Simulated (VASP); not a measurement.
# TiNiS2 (Pm) in VASP: notebook

The runs below take TiNiS2 through single point, with PBE.

All numbers are computed with VASP 6.6.1; they aren't measurements. Logs are shortened: lines on timing, memory, paths and dates and some standing lists are left out, and cuts for length are marked.

### 1 The cell of the first run

Symmetry: Pm, No. 6, monoclinic system. The conventional cell has a = 5.947 Å, b = 3.335 Å, c = 6.241 Å, α = 90.00°, β = 101.29°, γ = 90.00°. Within 3.2 Å of Ti (site symmetry m) lie 6 S at 2.43 to 2.57 Å and 1 Ni at 2.72 Å. Within 3.2 Å of Ti (site symmetry m) lie 6 S at 2.43 to 2.47 Å and 1 Ni at 2.87 Å. Within 2.9 Å of Ni (site symmetry m) lie 4 S at 2.17 to 2.24 Å and 2 Ni at 2.57 Å and 1 Ti at 2.72 Å. Ni (site symmetry m) has 5 S at 2.21 to 2.43 Å and 2 Ni at 2.57 Å and 1 Ti at 2.87 Å within 2.9 Å. S (site symmetry m) has 2 Ni at 2.24 Å and 3 Ti at 2.45 to 2.48 Å and 1 S at 3.03 Å within 3.1 Å. S (site symmetry m) has 3 Ni at 2.24 to 2.43 Å and 3 Ti at 2.47 to 2.57 Å and 1 S at 2.98 Å within 3.0 Å. S (site symmetry m) has 1 Ni at 2.21 Å and 3 Ti at 2.43 to 2.44 Å within 2.9 Å. S (site symmetry m) has 3 Ni at 2.17 to 2.43 Å and 3 Ti at 2.43 to 2.47 Å and 1 S at 2.98 Å within 3.0 Å.

### 2 Single point, PBE

File INCAR:

```
PREC     = Accurate       # precision mode
ENCUT    = 520            # plane-wave cutoff, eV
EDIFF    = 1E-7           # SCF threshold, eV
ISMEAR   = 0              # smearing method
SIGMA    = 0.1            # smearing width, eV
LREAL    = F              # projectors in reciprocal space
LASPH    = T              # aspherical terms in the spheres
NELM     = 80             # most SCF steps
ALGO     = Normal         # electronic algorithm
ISIF     = 2              # what is computed and relaxed
LWAVE    = F              # write WAVECAR
LCHARG   = F              # write CHGCAR
GGA      = PE             # functional
NBANDS   = 44             # bands
```

File KPOINTS:

```
regular mesh
0
Gamma
  4 6 4
```

File POSCAR:

```
TiNiS2
1.0
    5.9472899217      0.0000000000      0.0000000000
    0.0000000000      3.3352512847      0.0000000000
   -1.2220621161      0.0000000000      6.1205815790
Ti Ni S
2 2 4
Direct
    0.6573638988      0.5000000000      0.9897259670
    0.1755597796      0.0000000000      0.0109599391
    0.7573912619      0.5000000000      0.4341541993
    0.0890877115      0.0000000000      0.5419158302
    0.5551061170      0.0000000000      0.2488507447
    0.0476081604      0.5000000000      0.2536538941
    0.4346809374      0.0000000000      0.7534608891
    0.9498688002      0.5000000000      0.7672785365
```

Potentials or basis: VASP PAW PBE potentials, release 64 (Ti_sv, Ni, S).

On the command line:

```
> cat potpaw_PBE.64/Ti_sv/POTCAR potpaw_PBE.64/Ni/POTCAR potpaw_PBE.64/S/POTCAR > POTCAR
> mpirun -np 1 vasp_std > vasp.out
```

OUTCAR:

```text
PREC = Accurate
   ENCUT = 520
   EDIFF = 1E-7
   ISMEAR = 0
   LREAL = F
   LASPH = T
   NELM = 80
   ISIF = 2
   GGA = PE

 ion  position               nearest neighbor table
   1  0.657  0.500  0.990-   8 2.43   7 2.44   7 2.44   5 2.48   5 2.48   6 2.57   3 2.72
   2  0.176  0.000  0.011-   7 2.43   5 2.45   8 2.47   8 2.47   6 2.47   6 2.47   4 2.87
   3  0.757  0.500  0.434-   8 2.17   6 2.24   5 2.24   5 2.24   4 2.57   4 2.57   1 2.72
   4  0.089  0.000  0.542-   7 2.21   8 2.43   8 2.43   6 2.43   6 2.43   3 2.57   3 2.57   2 2.87

   5  0.555  0.000  0.249-   3 2.24   3 2.24   2 2.45   1 2.48   1 2.48
   6  0.048  0.500  0.254-   3 2.24   4 2.43   4 2.43   2 2.47   2 2.47   1 2.57
   7  0.435  0.000  0.753-   4 2.21   2 2.43   1 2.44   1 2.44
   8  0.950  0.500  0.767-   3 2.17   1 2.43   4 2.43   4 2.43   2 2.47   2 2.47

  LATTYP: Found a simple monoclinic cell.
 ALAT       =     5.9472899217
 B/A-ratio  =     0.5608018658
 C/A-ratio  =     1.0494511831
 COS(beta)  =    -0.1957996583

  Lattice vectors:

 A1 = (   5.9472899217,   0.0000000000,   0.0000000000)
 A2 = (   0.0000000000,   3.3352512847,   0.0000000000)
 A3 = (  -1.2220621161,   0.0000000000,   6.1205815790)

Analysis of symmetry for initial positions (statically):
=====================================================================
 Subroutine PRICEL returns:
 Original cell was already a primitive cell.

 Routine SETGRP: Setting up the symmetry group for a
 simple monoclinic supercell.

 Subroutine GETGRP returns: Found  2 space group operations
 (whereof  2 operations were pure point group operations)
 out of a pool of  4 trial point group operations.

The static configuration has the point symmetry C_1h.

Analysis of symmetry for dynamics (positions and initial velocities):
=====================================================================
 Subroutine PRICEL returns:
 Original cell was already a primitive cell.

 Routine SETGRP: Setting up the symmetry group for a
 simple monoclinic supercell.

 Subroutine GETGRP returns: Found  2 space group operations
 (whereof  2 operations were pure point group operations)
 out of a pool of  4 trial point group operations.

The dynamic configuration has the point symmetry C_1h.

 Subroutine INISYM returns: Found  2 space group operations
 (whereof  2 operations are pure point group operations),
 and found     1 'primitive' translations

----------------------------------------------------------------------------------------

                                     Primitive cell

  volume of cell :     121.4061

  direct lattice vectors                    reciprocal lattice vectors
     5.947289922  0.000000000  0.000000000     0.168143812  0.000000000  0.033572330
     0.000000000  3.335251285  0.000000000     0.000000000  0.299827484  0.000000000
    -1.222062116  0.000000000  6.120581579     0.000000000  0.000000000  0.163383167

  length of vectors
     5.947289922  3.335251285  6.241390445     0.171462658  0.299827484  0.163383167

  position of ions in fractional coordinates (direct lattice)
     0.657363899  0.500000000  0.989725967
     0.175559780  0.000000000  0.010959939
     0.757391262  0.500000000  0.434154199
     0.089087711  0.000000000  0.541915830
     0.555106117  0.000000000  0.248850745
     0.047608160  0.500000000  0.253653894
     0.434680937  0.000000000  0.753460889
     0.949868800  0.500000000  0.767278537

  ion indices of the primitive-cell ions
   primitive index   ion index
                 1           1
                 2           2
                 3           3
                 4           4
                 5           5
                 6           6
                 7           7
                 8           8

----------------------------------------------------------------------------------------

 KPOINTS: regular mesh

Automatic generation of k-mesh.
 Grid dimensions read from file:
 generate k-points for:    4    6    4

 Generating k-lattice:

  Cartesian coordinates                     Fractional coordinates (reciprocal lattice)
     0.042035953  0.000000000  0.008393082     0.250000000  0.000000000  0.000000000
     0.000000000  0.049971247  0.000000000     0.000000000  0.166666667  0.000000000
     0.000000000  0.000000000  0.040845792     0.000000000  0.000000000  0.250000000

  Length of vectors
     0.042865664  0.049971247  0.040845792

  Shift w.r.t. Gamma in fractional coordinates (k-lattice)
     0.000000000  0.000000000  0.000000000

 Subroutine IBZKPT returns following result:
 ===========================================

 Found     40 irreducible k-points:

 Following reciprocal coordinates:
            Coordinates               Weight
  0.000000  0.000000  0.000000      1.000000
  0.250000  0.000000  0.000000      2.000000
  0.500000  0.000000  0.000000      1.000000
  0.000000  0.166667  0.000000      2.000000
  0.250000  0.166667  0.000000      4.000000
  0.500000  0.166667  0.000000      2.000000
[... 16 lines left out ...]
  0.500000  0.333333  0.250000      4.000000
 -0.250000  0.333333  0.250000      4.000000
 [... further k-points ...]
   k-points           NKPTS =     40   k-points in BZ     NKDIM =     40   number of bands    NBANDS=     44
   number of dos      NEDOS =    301   number of ions     NIONS =      8
   total plane-waves  NPLWV =  64512
   dimension x,y,z NGX =    48 NGY =   28 NGZ =   48
   dimension x,y,z NGXF=    96 NGYF=   56 NGZF=   96
   ions per type =               2   2   4
   NGX,Y,Z   is equivalent  to a cutoff of  13.42, 13.96, 12.79 a.u.
   NGXF,Y,Z  is equivalent  to a cutoff of  26.84, 27.91, 25.57 a.u.
 SYSTEM =  unknown system
   PREC   = accura    normal or accurate (medium, high low for compatibility)
   ISTART =      0    job   : 0-new  1-cont  2-samecut
   ICHARG =      2    charge: 1-file 2-atom 10-const
   ISPIN  =      1    spin polarized calculation?
   LNONCOLLINEAR =      F non collinear calculations
   LSORBIT =      F    spin-orbit coupling
   LASPH  =      T    aspherical Exc in radial PAW
   ENCUT  =  520.0 eV  38.22 Ry    6.18 a.u.  11.06  6.20 11.60*2*pi/ulx,y,z
   NELM   =     80;   NELMIN=  2; NELMDL= -5     # of ELM steps
   EDIFF  = 0.1E-06   stopping-criterion for ELM
   LREAL  =      F    real-space projection
   EDIFFG = 0.1E-05   stopping-criterion for IOM
   NSW    =      0    number of steps for IOM
   IBRION =     -1    ionic relax: 0-MD 1-quasi-New 2-CG
   NFREE  =      0    steps in history (QN), initial steepest desc. (CG)
   ISIF   =      2    stress and relaxation
   ISYM   =      2    0-nonsym 1-usesym 2-fastsym
   POTIM  = 0.5000    time-step for ionic-motion
   TEBEG  =    0.0;   TEEND  =   0.0 temperature during run
   PSTRESS=    0.0 pullay stress
   NELECT =      68.0000    total number of electrons
   NUPDOWN=      -1.0000    fix difference up-down
   EMIN   =  10.00;   EMAX   =-10.00  energy-range for DOS
   EFERMI =   0.00;   METHOD = LEGACY
   ISMEAR =     0;   SIGMA  =   0.10  broadening in eV -4-tet -1-fermi 0-gaus
   EFERMI_NEDOS =   21; number of points for ismear=-14 and -15
   IALGO  =     38    algorithm
   IMIX   =      4    mixing-type and parameters
     AMIX     =   0.40;   BMIX     =  1.00
     AMIX_MAG =   1.60;   BMIX_MAG =  1.00
  volume/ion in A,a.u.               =      15.18       102.41
  Fermi-wavevector in a.u.,A,eV,Ry     =   1.349473  2.550135 24.777279  1.821079
  Thomas-Fermi vector in A             =   2.477057
   LORBIT       =      0    0 simple, 1 ext, 2 COOP (PROOUT), +10 PAW based schemes
   GGA     = PE    functional components
   LHFCALC =     F    Hartree Fock is set to
   AEXX    =    0.0000 exact exchange contribution
   IVDW    =     0    specifies the selected vdW correction
   LEPSILON=     F    determine dielectric tensor
   LRPA    =     F    only Hartree local field effects (RPA)
 non-spin polarized calculation
 Gauss-broadening in eV      SIGMA  =   0.10
  energy-cutoff  :      520.00
  volume of cell :      121.41
 maximum number of plane-waves:      3284
 NGX is ok and might be reduce to    48
   NGX = 23   NGY = 13   NGZ = 23

 number of electron      68.0000007 magnetization

 Free energy of the ion-electron system (eV)
  ---------------------------------------------------
  ext. energy  EPLUGINS =         0.00000000
  ---------------------------------------------------
  free energy    TOTEN  =       -50.44155023 eV

  energy without entropy =      -50.42135700  energy(sigma->0) =      -50.43145362

 E-fermi :   8.1118     XC(G=0): -11.2809

 val. band max:        8.0631587730   @ k =   0.2500   0.0000   0.2500
 cond. band min:       8.1167163686   @ k =   0.5000   0.1667   0.0000
 fundamental gap:      0.0535575956
 Fermi energy:         8.1118121504

 k-point     1 :       0.0000    0.0000    0.0000
  band No.  band energies     occupation
      1     -49.1912      2.00000
      2     -49.1092      2.00000
      3     -25.5232      2.00000
      4     -25.5037      2.00000
      5     -25.4005      2.00000
      6     -25.3888      2.00000
[... 36 lines left out ...]
     43      10.8562      0.00000
     44      11.5307      0.00000

 k-point     2 :       0.2500    0.0000    0.0000
  band No.  band energies     occupation
      1     -49.1909      2.00000
      2     -49.1094      2.00000
      3     -25.5144      2.00000
      4     -25.4958      2.00000
      5     -25.3986      2.00000
      6     -25.3965      2.00000
[... 36 lines left out ...]
     43      10.8294      0.00000
     44      11.3565      0.00000

 k-point     3 :       0.5000    0.0000    0.0000
  band No.  band energies     occupation
      1     -49.1907      2.00000
      2     -49.1096      2.00000
      3     -25.5102      2.00000
      4     -25.4768      2.00000
      5     -25.4129      2.00000
      6     -25.3966      2.00000
[... 36 lines left out ...]
     43      10.8786      0.00000
     44      11.0024      0.00000

 k-point     4 :       0.0000    0.1667    0.0000
  band No.  band energies     occupation
      1     -49.1890      2.00000
      2     -49.1073      2.00000
      3     -25.5149      2.00000
      4     -25.4974      2.00000
      5     -25.4273      2.00000
      6     -25.3883      2.00000
[... 882 lines left out ...]
     43      10.9839      0.00000
     44      11.2613      0.00000

 k-point    23 :       0.5000    0.3333    0.2500
  band No.  band energies     occupation
      1     -49.1846      2.00000
      2     -49.1036      2.00000
      3     -25.5021      2.00000
      4     -25.4943      2.00000
      5     -25.4877      2.00000
      6     -25.4073      2.00000
[... 36 lines left out ...]
     43      10.9714      0.00000
     44      11.1856      0.00000

 k-point    24 :      -0.2500    0.3333    0.2500
  band No.  band energies     occupation
      1     -49.1847      2.00000
      2     -49.1035      2.00000
      3     -25.5025      2.00000
      4     -25.4919      2.00000
      5     -25.4786      2.00000
      6     -25.4200      2.00000
[... 36 lines left out ...]
     43      10.9702      0.00000
     44      11.2374      0.00000

 [... further k-points ...]

------------------------ aborting loop because EDIFF is reached ----------------------------------------

  FORCE on cell =-STRESS in cart. coord.  units (eV):
  Direction    XX          YY          ZZ          XY          YZ          ZX
  --------------------------------------------------------------------------------------
  -------------------------------------------------------------------------------------
  Total        0.5248634     -0.0389585      0.3252316      0.0000000      0.0000000     -0.2508722
  in kB        6.9265429     -0.5141295      4.2920318      0.0000000      0.0000000     -3.3107225
  external PRESSURE =       3.5681484 kB  Pullay stress =       0.0000000 kB

 VOLUME and BASIS-vectors are now :
 -----------------------------------------------------------------------------
  energy-cutoff  :      520.00
  volume of cell :      121.41
      direct lattice vectors                 reciprocal lattice vectors
     5.947289922  0.000000000  0.000000000     0.168143812  0.000000000  0.033572330
     0.000000000  3.335251285  0.000000000     0.000000000  0.299827484  0.000000000
    -1.222062116  0.000000000  6.120581579     0.000000000  0.000000000  0.163383167

 POSITION                                       TOTAL-FORCE (eV/Angst)
 -----------------------------------------------------------------------------------
      2.70003      1.66763      6.05770        -0.006092      0.000000      0.014807
      1.03071      0.00000      0.06708         0.042892      0.000000     -0.002155
      3.97386      1.66763      2.65728         0.003506      0.000000      0.002253
     -0.13242      0.00000      3.31684        -0.004796      0.000000      0.007590
      2.99727      0.00000      1.52311         0.015063      0.000000      0.000648
     -0.02684      1.66763      1.55251        -0.007396      0.000000      0.001998
      1.66440      0.00000      4.61162        -0.014717      0.000000     -0.031590
      4.71148      1.66763      4.69619        -0.028460      0.000000      0.006448
 -----------------------------------------------------------------------------------
    total drift:                                0.000375      0.000000      0.000646

  FREE ENERGIE OF THE ION-ELECTRON SYSTEM (eV)
  ---------------------------------------------------
  free  energy   TOTEN  =       -50.4415502340 eV

  energy  without entropy=      -50.4213569961  energy(sigma->0) =      -50.43145362
```

It took 2.5 min on 1 thread of Intel Xeon 6975P-C (Granite Rapids), shared host; peak memory 0.35 GiB.

Results:

* Free energy: -50.4416 eV
* Pressure: 0.4 GPa
* Largest force: 0.043 eV/Å
* Band gap on the k mesh: zero (bands 34 and 35 overlap by 0.42 eV)

Forces on the atoms (eV/Å):
```
Ti  -0.006  0.000  0.015
Ti   0.043  0.000 -0.002
Ni   0.004  0.000  0.002
Ni  -0.005  0.000  0.008
S    0.015  0.000  0.001
S   -0.007  0.000  0.002
S   -0.015  0.000 -0.032
S   -0.028  0.000  0.006
```

Stress tensor (GPa, compression positive):
```
 0.69  0.00 -0.33
 0.00 -0.05  0.00
-0.33  0.00  0.43
```

Levels at points of the mesh, in eV from the Fermi level:
```
           k point  band 30  band 31  band 32  band 33  band 34  band 35  band 36  band 37  band 38  band 39
(0.00, 0.00, 0.00)    -0.99    -0.79    -0.66    -0.36    -0.32     0.13     0.70     1.75     1.96     2.02
(0.50, 0.00, 0.00)    -0.98    -0.76    -0.61    -0.39    -0.35     0.10     0.65     1.58     1.68     1.86
(0.00, 0.50, 0.00)    -1.15    -0.96    -0.91    -0.74    -0.12     0.43     0.48     1.39     1.83     2.03
(0.50, 0.50, 0.00)    -1.09    -0.99    -0.75    -0.69    -0.25     0.37     0.51     1.80     1.94     1.99
(0.00, 0.00, 0.50)    -1.18    -0.98    -0.82    -0.72    -0.08    -0.05     1.33     1.88     1.95     2.02
(0.50, 0.00, 0.50)    -1.12    -1.07    -0.74    -0.47    -0.45    -0.14     0.41     1.86     1.90     2.09
(0.00, 0.50, 0.50)    -1.13    -0.93    -0.89    -0.31    -0.30     0.25     0.25     1.50     1.88     2.01
(0.50, 0.50, 0.50)    -1.01    -0.95    -0.78    -0.63    -0.51     0.13     0.54     1.67     1.80     2.06
```

Caveat: the run has no spin polarisation.

### 3 Single point, PBE

This run uses another cell than the first one, of 15.24 Å³/atom.

File INCAR:

```
SYSTEM = TiNiS2
PREC     = Accurate       ! precision mode
ENCUT    = 520            ! plane-wave cutoff, eV
EDIFF    = 1E-7           ! SCF threshold, eV
ISMEAR   = 0              ! smearing method
SIGMA    = 0.1            ! smearing width, eV
LREAL    = .FALSE.        ! projectors in reciprocal space
LASPH    = .TRUE.         ! aspherical terms in the spheres
NELM     = 100            ! most SCF steps
ALGO     = Normal         ! electronic algorithm
ISIF     = 2              ! what is computed and relaxed
LWAVE    = .FALSE.        ! write WAVECAR
LCHARG   = .TRUE.         ! write CHGCAR
GGA      = PE             ! functional
LELF     = .TRUE.         ! ELF
LVHAR    = .TRUE.       
NBANDS   = 44             ! bands
```

File KPOINTS:

```
regular mesh
0
G
  4 6 4
  0 0 0
```

File POSCAR:

```
TiNiS2
1.0
    5.9815066810      0.0000000000     -0.0182292398
    0.0000000000      3.3265898377      0.0000000000
   -1.2478534524      0.0000000000      6.1312894737
Ti Ni S
2 2 4
Direct
    0.6574943914      0.5000000000      0.9892564453
    0.1764284220      0.0000000000      0.0113509357
    0.7590287687      0.5000000000      0.4335140094
    0.0882979867      0.0000000000      0.5426189321
    0.5563408007      0.0000000000      0.2481437443
    0.0474903703      0.5000000000      0.2537954927
    0.4328218260      0.0000000000      0.7535911938
    0.9487641010      0.5000000000      0.7677292468
```

Potentials or basis: VASP PAW PBE potentials, release 64 (Ti_sv, Ni, S).

On the command line:

```
> cat potpaw_PBE.64/Ti_sv/POTCAR potpaw_PBE.64/Ni/POTCAR potpaw_PBE.64/S/POTCAR > POTCAR
> mpirun -np 1 vasp_std > vasp.out
```

Wall time 2.3 min (1 thread of Intel Xeon 6975P-C (Granite Rapids), shared host); peak memory 0.34 GiB.

Results (log left out):

| Property | Result |
| --- | --- |
| Free energy | -50.4447 eV |
| Pressure | 0.1 GPa |
| Largest force | 0.026 eV/Å |
| Band gap on the k mesh | zero (bands 34 and 35 overlap by 0.44 eV) |

Forces on the atoms (eV/Å):
```
Ti  -0.023  0.000  0.013
Ti   0.003  0.000 -0.012
Ni  -0.002  0.000 -0.003
Ni   0.009  0.000  0.002
S   -0.008  0.000  0.009
S    0.022  0.000 -0.015
S    0.012  0.000 -0.011
S   -0.013  0.000  0.017
```

Stress tensor (GPa, compression positive):
```
-0.01  0.00 -0.11
 0.00  0.07  0.00
-0.11  0.00  0.13
```

Levels at points of the mesh, in eV from the Fermi level:
```
           k point  band 30  band 31  band 32  band 33  band 34  band 35  band 36  band 37  band 38  band 39
(0.00, 0.00, 0.00)    -0.99    -0.80    -0.63    -0.37    -0.31     0.13     0.70     1.73     1.94     2.01
(0.50, 0.00, 0.00)    -0.96    -0.76    -0.59    -0.38    -0.37     0.09     0.64     1.59     1.68     1.86
(0.00, 0.50, 0.00)    -1.14    -0.94    -0.90    -0.72    -0.14     0.44     0.47     1.38     1.83     2.06
(0.50, 0.50, 0.00)    -1.08    -0.98    -0.74    -0.67    -0.25     0.38     0.50     1.77     1.93     1.99
(0.00, 0.00, 0.50)    -1.17    -0.96    -0.80    -0.73    -0.09    -0.04     1.34     1.87     1.91     1.99
(0.50, 0.00, 0.50)    -1.11    -1.06    -0.73    -0.47    -0.44    -0.14     0.39     1.86     1.89     2.10
(0.00, 0.50, 0.50)    -1.12    -0.91    -0.89    -0.30    -0.30     0.23     0.24     1.49     1.88     2.00
(0.50, 0.50, 0.50)    -1.00    -0.94    -0.77    -0.63    -0.51     0.13     0.54     1.65     1.78     2.05
```

Caveat: the run has no spin polarisation. Spin polarisation is off, so any magnetic state and its effect on volume and gap are missing.
